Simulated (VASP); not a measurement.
# InAs (Fm-3m) in VASP: single point with PBEsol

Aim: the single point of InAs with PBEsol.

All numbers are computed with VASP 6.6.1; they aren't measurements. Logs are shortened: lines on timing, memory, paths and dates and some standing lists are left out, and cuts for length are marked.

### 1 The cell of the first run

The structure is cubic, space group Fm-3m (No. 225). The conventional cell has a = 5.755 Å, b = 5.755 Å, c = 5.755 Å, α = 90.00°, β = 90.00°, γ = 90.00°. Within 3.8 Å of In (site symmetry m-3m) lie 6 As at 2.88 Å. Within 3.8 Å of As (site symmetry m-3m) lie 6 In at 2.88 Å.

### 2 Single point, PBEsol

Contents of POSCAR:

```
InAs
1.0
    4.0691220000      0.0000000000      0.0000000000
    2.0345610000      3.5239630231      0.0000000000
    2.0345610000      1.1746543410      3.3224242004
In As
1 1
Direct
    0.5000000000      0.5000000000      0.5000000000
    0.0000000000      0.0000000000      0.0000000000
```

Contents of INCAR.step1:

```
  PREC = Accurate
  ENCUT = 400
  EDIFF = 1E-6
  ISMEAR = -1
  SIGMA = 0.1
  LREAL = False
  LASPH = True
  NELM = 120
  ALGO = Normal
  ISIF = 2
  LWAVE = False
  LCHARG = True
  GGA = PS
  NBANDS = 21
  GGA_COMPAT = False
  NEDOS = 2001
  LORBIT = 11
```

Contents of KPOINTS.step1:

```
regular mesh
0
Gamma
  6 6 6
```

Contents of INCAR.step2:

```
  PREC = Accurate
  ENCUT = 400
  EDIFF = 1E-6
  ISMEAR = -5
  SIGMA = 0.1
  LREAL = False
  LASPH = True
  NELM = 120
  ALGO = Normal
  ISIF = 2
  LWAVE = False
  LCHARG = False
  GGA = PS
  LORBIT = 11
  NEDOS = 2001
  ICHARG = 11
  GGA_COMPAT = False
```

Contents of KPOINTS.step2:

```
regular mesh
0
Gamma
  9 9 9
```

Potentials or basis: VASP PAW PBE potentials, release 64 (In_d, As_d).

Run with:

```sh
> cat potpaw_PBE.64/In_d/POTCAR potpaw_PBE.64/As_d/POTCAR > POTCAR
> cp INCAR.step1 INCAR
> cp KPOINTS.step1 KPOINTS
> mpirun -np 1 vasp_std > vasp.out
> cp INCAR.step2 INCAR
> cp KPOINTS.step2 KPOINTS
> mpirun -np 1 vasp_std > vasp.out
```

OUTCAR:

```text
PREC = Accurate
   ENCUT = 400
   EDIFF = 1E-6
   ISMEAR = -5
   LREAL = False
   LASPH = True
   NELM = 120
   ISIF = 2
   GGA = PS
   LORBIT = 11
   ICHARG = 11

 ion  position               nearest neighbor table
   1  0.500  0.500  0.500-   2 2.88   2 2.88   2 2.88   2 2.88   2 2.88   2 2.88
   2  0.000  0.000  0.000-   1 2.88   1 2.88   1 2.88   1 2.88   1 2.88   1 2.88

  LATTYP: Found a face centered cubic cell.
 ALAT       =     5.7546075194

  Lattice vectors:

 A1 = (   4.0691220000,   0.0000000000,   0.0000000000)
 A2 = (   2.0345610000,   3.5239630231,   0.0000000000)
 A3 = (   2.0345610000,   1.1746543410,   3.3224242004)

Analysis of symmetry for initial positions (statically):
=====================================================================
 Subroutine PRICEL returns:
 Original cell was already a primitive cell.

 Routine SETGRP: Setting up the symmetry group for a
 face centered cubic supercell.

 Subroutine GETGRP returns: Found 48 space group operations
 (whereof 48 operations were pure point group operations)
 out of a pool of 48 trial point group operations.

The static configuration has the point symmetry O_h .

Analysis of symmetry for dynamics (positions and initial velocities):
=====================================================================
 Subroutine PRICEL returns:
 Original cell was already a primitive cell.

 Routine SETGRP: Setting up the symmetry group for a
 face centered cubic supercell.

 Subroutine GETGRP returns: Found 48 space group operations
 (whereof 48 operations were pure point group operations)
 out of a pool of 48 trial point group operations.

The dynamic configuration has the point symmetry O_h .

 Subroutine INISYM returns: Found 48 space group operations
 (whereof 48 operations are pure point group operations),
 and found     1 'primitive' translations

----------------------------------------------------------------------------------------

                                     Primitive cell

  volume of cell :      47.6417

  direct lattice vectors                    reciprocal lattice vectors
     4.069122000  0.000000000  0.000000000     0.245753261 -0.141885711 -0.100328349
     2.034561000  3.523963023  0.000000000     0.000000000  0.283771423 -0.100328349
     2.034561000  1.174654341  3.322424200     0.000000000  0.000000000  0.300985046

  length of vectors
     4.069122000  4.069122000  4.069122000     0.300985046  0.300985046  0.300985046

  position of ions in fractional coordinates (direct lattice)
     0.500000000  0.500000000  0.500000000
     0.000000000  0.000000000  0.000000000

  ion indices of the primitive-cell ions
   primitive index   ion index
                 1           1
                 2           2

----------------------------------------------------------------------------------------

 KPOINTS: regular mesh

Automatic generation of k-mesh.
 Grid dimensions read from file:
 generate k-points for:    9    9    9

 Generating k-lattice:

  Cartesian coordinates                     Fractional coordinates (reciprocal lattice)
     0.027305918 -0.015765079 -0.011147594     0.111111111 -0.000000000 -0.000000000
     0.000000000  0.031530158 -0.011147594     0.000000000  0.111111111  0.000000000
     0.000000000  0.000000000  0.033442783     0.000000000  0.000000000  0.111111111

  Length of vectors
     0.033442783  0.033442783  0.033442783

  Shift w.r.t. Gamma in fractional coordinates (k-lattice)
     0.000000000  0.000000000  0.000000000

 TETIRR: Found    115 inequivalent tetrahedra from     4374

 Subroutine IBZKPT returns following result:
 ===========================================

 Found     35 irreducible k-points:

 Following reciprocal coordinates:
            Coordinates               Weight
  0.000000  0.000000  0.000000      1.000000
  0.111111 -0.000000  0.000000      8.000000
  0.222222  0.000000  0.000000      8.000000
  0.333333  0.000000  0.000000      8.000000
  0.444444  0.000000  0.000000      8.000000
  0.111111  0.111111 -0.000000      6.000000
[... 16 lines left out ...]
 -0.333333  0.333333 -0.000000     12.000000
  0.444444  0.444444  0.000000      6.000000
 [... further k-points ...]
   k-points           NKPTS =     35   k-points in BZ     NKDIM =     35   number of bands    NBANDS=     18
   number of dos      NEDOS =   2001   number of ions     NIONS =      2
   total plane-waves  NPLWV =  21952
   dimension x,y,z NGX =    28 NGY =   28 NGZ =   28
   dimension x,y,z NGXF=    56 NGYF=   56 NGZF=   56
   ions per type =               1   1
   NGX,Y,Z   is equivalent  to a cutoff of  11.44, 11.44, 11.44 a.u.
   NGXF,Y,Z  is equivalent  to a cutoff of  22.88, 22.88, 22.88 a.u.
 SYSTEM =  unknown system
   PREC   = accura    normal or accurate (medium, high low for compatibility)
   ISTART =      0    job   : 0-new  1-cont  2-samecut
   ICHARG =     11    charge: 1-file 2-atom 10-const
   ISPIN  =      1    spin polarized calculation?
   LNONCOLLINEAR =      F non collinear calculations
   LSORBIT =      F    spin-orbit coupling
   LASPH  =      T    aspherical Exc in radial PAW
   ENCUT  =  400.0 eV  29.40 Ry    5.42 a.u.   6.64  6.64  6.64*2*pi/ulx,y,z
   NELM   =    120;   NELMIN=  2; NELMDL=  0     # of ELM steps
   EDIFF  = 0.1E-05   stopping-criterion for ELM
   LREAL  =      F    real-space projection
   EDIFFG = 0.1E-04   stopping-criterion for IOM
   NSW    =      0    number of steps for IOM
   IBRION =     -1    ionic relax: 0-MD 1-quasi-New 2-CG
   NFREE  =      0    steps in history (QN), initial steepest desc. (CG)
   ISIF   =      2    stress and relaxation
   ISYM   =      2    0-nonsym 1-usesym 2-fastsym
   POTIM  = 0.5000    time-step for ionic-motion
   TEBEG  =    0.0;   TEEND  =   0.0 temperature during run
   PSTRESS=    0.0 pullay stress
   NELECT =      28.0000    total number of electrons
   NUPDOWN=      -1.0000    fix difference up-down
   EMIN   =  10.00;   EMAX   =-10.00  energy-range for DOS
   EFERMI =   0.00;   METHOD = LEGACY
   ISMEAR =    -5;   SIGMA  =   0.10  broadening in eV -4-tet -1-fermi 0-gaus
   EFERMI_NEDOS =   21; number of points for ismear=-14 and -15
   IALGO  =     38    algorithm
   IMIX   =      4    mixing-type and parameters
     AMIX     =   0.40;   BMIX     =  1.00
     AMIX_MAG =   1.60;   BMIX_MAG =  1.00
  volume/ion in A,a.u.               =      23.82       160.75
  Fermi-wavevector in a.u.,A,eV,Ry     =   1.371298  2.591377 25.585182  1.880458
  Thomas-Fermi vector in A             =   2.497007
   LORBIT       =     11    0 simple, 1 ext, 2 COOP (PROOUT), +10 PAW based schemes
   GGA     = PS    functional components
   LHFCALC =     F    Hartree Fock is set to
   AEXX    =    0.0000 exact exchange contribution
   IVDW    =     0    specifies the selected vdW correction
   LEPSILON=     F    determine dielectric tensor
   LRPA    =     F    only Hartree local field effects (RPA)
 non-spin polarized calculation
 Fermi weights with tetrahedron method with Bloechl corrections
  energy-cutoff  :      400.00
  volume of cell :       47.64
 maximum number of plane-waves:       893

 number of electron      27.9999996 magnetization

 Free energy of the ion-electron system (eV)
  ---------------------------------------------------
  ext. energy  EPLUGINS =         0.00000000
  ---------------------------------------------------
  free energy    TOTEN  =        -8.20945696 eV

  energy without entropy =       -8.20945696  energy(sigma->0) =       -8.20945696

 E-fermi :   4.9371     XC(G=0): -10.5842

 val. band max:        5.1968518250   @ k =   0.4444   0.0000   0.0000
 cond. band min:       4.7149008654   @ k =  -0.4444   0.3333  -0.0000
 fundamental gap:     -0.4819509596
 Fermi energy:         4.9371356044

 k-point     1 :       0.0000    0.0000    0.0000
  band No.  band energies     occupation
      1     -30.0339      2.00000
      2     -30.0339      2.00000
      3     -30.0271      2.00000
      4     -30.0271      2.00000
      5     -30.0271      2.00000
      6      -9.2034      2.00000
[... 10 lines left out ...]
     17      12.1906      0.00000
     18      12.1956      0.00000

 k-point     2 :       0.1111   -0.0000    0.0000
  band No.  band energies     occupation
      1     -30.0339      2.00000
      2     -30.0339      2.00000
      3     -30.0270      2.00000
      4     -30.0270      2.00000
      5     -30.0270      2.00000
      6      -9.2084      2.00000
[... 10 lines left out ...]
     17      11.4154      0.00000
     18      11.4154      0.00000

 k-point     3 :       0.2222    0.0000    0.0000
  band No.  band energies     occupation
      1     -30.0338      2.00000
      2     -30.0338      2.00000
      3     -30.0268      2.00000
      4     -30.0267      2.00000
      5     -30.0267      2.00000
      6      -9.2235      2.00000
[... 10 lines left out ...]
     17      10.0818      0.00000
     18      10.1570      0.00000

 k-point     4 :       0.3333    0.0000    0.0000
  band No.  band energies     occupation
      1     -30.0336      2.00000
      2     -30.0336      2.00000
      3     -30.0267      2.00000
      4     -30.0263      2.00000
      5     -30.0263      2.00000
      6      -9.2414      2.00000
[... 375 lines left out ...]
      4     -30.0257      2.00000
      5     -30.0256      2.00000
      6      -9.4106      2.00000
[... 10 lines left out ...]
     17      11.9192      0.00000
     18      12.5673      0.00000

 k-point    23 :      -0.3333    0.3333   -0.0000
  band No.  band energies     occupation
      1     -30.0340      2.00000
      2     -30.0333      2.00000
      3     -30.0266      2.00000
      4     -30.0260      2.00000
      5     -30.0258      2.00000
      6      -9.3667      2.00000
[... 10 lines left out ...]
     17      10.7061      0.00000
     18      12.8068      0.00000

 k-point    24 :       0.4444    0.4444    0.0000
  band No.  band energies     occupation
      1     -30.0343      2.00000
      2     -30.0333      2.00000
      3     -30.0273      2.00000
      4     -30.0255      2.00000
      5     -30.0255      2.00000
      6      -9.4638      2.00000
[... 10 lines left out ...]
     17      14.0143      0.00000
     18      14.0167      0.00000

 [... further k-points ...]

------------------------ aborting loop because EDIFF is reached ----------------------------------------

  FORCE on cell =-STRESS in cart. coord.  units (eV):
  Direction    XX          YY          ZZ          XY          YZ          ZX
  --------------------------------------------------------------------------------------
  -------------------------------------------------------------------------------------
  Total       -1.1171574     -1.1171574     -1.1171574      0.0000000      0.0000000     -0.0000000
  in kB      -37.5697063    -37.5697063    -37.5697063      0.0000000      0.0000000     -0.0000000
  external PRESSURE =     -37.5697063 kB  Pullay stress =       0.0000000 kB

 VOLUME and BASIS-vectors are now :
 -----------------------------------------------------------------------------
  energy-cutoff  :      400.00
  volume of cell :       47.64
      direct lattice vectors                 reciprocal lattice vectors
     4.069122000  0.000000000  0.000000000     0.245753261 -0.141885711 -0.100328349
     2.034561000  3.523963023  0.000000000     0.000000000  0.283771423 -0.100328349
     2.034561000  1.174654341  3.322424200     0.000000000  0.000000000  0.300985046

 POSITION                                       TOTAL-FORCE (eV/Angst)
 -----------------------------------------------------------------------------------
      4.06912      2.34931      1.66121         0.000000      0.000000      0.000000
      0.00000      0.00000      0.00000        -0.000000     -0.000000      0.000000
 -----------------------------------------------------------------------------------
    total drift:                                0.000000      0.000000      0.000000

  FREE ENERGIE OF THE ION-ELECTRON SYSTEM (eV)
  ---------------------------------------------------
  free  energy   TOTEN  =        -8.2094569586 eV

  energy  without entropy=       -8.2094569586  energy(sigma->0) =       -8.20945696

 total charge

# of ion       s       p       d       tot
------------------------------------------
    1        0.863   0.555   9.881  11.299
    2        1.499   1.956  10.028  13.482
--------------------------------------------------
tot          2.362   2.511  19.909  24.781
```

Run time: 29 s. Hardware: 1 thread of AMD EPYC 7R13 (Zen 3), shared host; peak memory 0.13 GiB.

What came out:

| Item | Value |
| --- | --- |
| Valence electrons inside the program's atomic spheres | In 11.30; As 13.48 |

Levels at points of the mesh, in eV from the Fermi level:
| k point | band 11 | band 12 | band 13 | band 14 | band 15 | band 16 | band 17 | band 18 |
| --- | --- | --- | --- | --- | --- | --- | --- | --- |
| (0.00, 0.00, 0.00) | -12.03 | -0.63 | -0.10 | -0.10 | -0.10 | 7.25 | 7.25 | 7.26 |

Caveat: the PAW data sets were made with another functional, which shifts forces and pressure a little; spin-orbit coupling is left out, which moves the levels of the heavy elements.
